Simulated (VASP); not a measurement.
Runs of VASP 6.6.1 on NbH2. The structure is that of space group Fm-3m (No. 225), or close to it. The cells are those of the table. 

```csv
task,cell,cutoff (eV),gap on the mesh (eV),pressure (GPa)
single point,"a = 3.159 Å, angles 60.0°, 3 atoms",520,none,(b)
relaxation of cell and atoms,"relaxed to 7 GPa from a = 3.195 Å, angles 60.0°, 3 atoms",600,none,7.0
relaxation of cell and atoms,"relaxed to 4 GPa from a = 3.195 Å, angles 60.0°, 3 atoms",600,none,4.0
single point,"a = 3.189 Å, angles 60.0°, 3 atoms",520,none,(a)
relaxation of cell and atoms,"relaxed to 10 GPa from a = 3.195 Å, angles 60.0°, 3 atoms",600,none,10.0
relaxation of cell and atoms,"relaxed to 1 GPa from a = 3.195 Å, angles 60.0°, 3 atoms",600,none,1.0
single point,"a = 3.145 Å, angles 60.0°, 3 atoms",520,none,9.4
single point,"a = 3.123 Å, angles 60.0°, 3 atoms",520,none,14.4
single point,"a = 3.195 Å, angles 60.0°, 3 atoms",520,none,-0.5
```

Alike in all rows: level PBEsol; potentials or basis VASP PAW PBE potentials, release 64 (Nb_sv, H); no spin polarisation; k mesh 16 × 16 × 16; smearing fermi-dirac 0.05 eV.

Task: Fill in the values left out.

Result: (a) 0.5; (b) 6.5.

Caveats: the PAW data sets were made with another functional, which shifts forces and pressure a little; an odd number of electrons without spin polarisation forces a metal; a magnetic or distorted state may lie lower; the cell is relaxed towards a set pressure, so the run minimises the enthalpy, not the energy (at least some runs); the cell stands under pressure (at least some runs).

A k mesh can miss the band edges, and the runs leave out spin-orbit coupling on Nb.

A gap of «none» marks levels without a gap at the run's occupations.

Wall times with 3 atoms in the input: PBEsol single point (5 runs), 14 to 66 s each; PBEsol cell relaxation (4 runs), 89 s to 2.1 min each. They ran on one MPI rank of various AMD EPYC and Intel Xeon processors. Launch command: `mpirun -np 1 vasp_std > vasp.out`. The times give a sense of scale, and aren't a controlled comparison. The hosts were shared, so the times are rough.
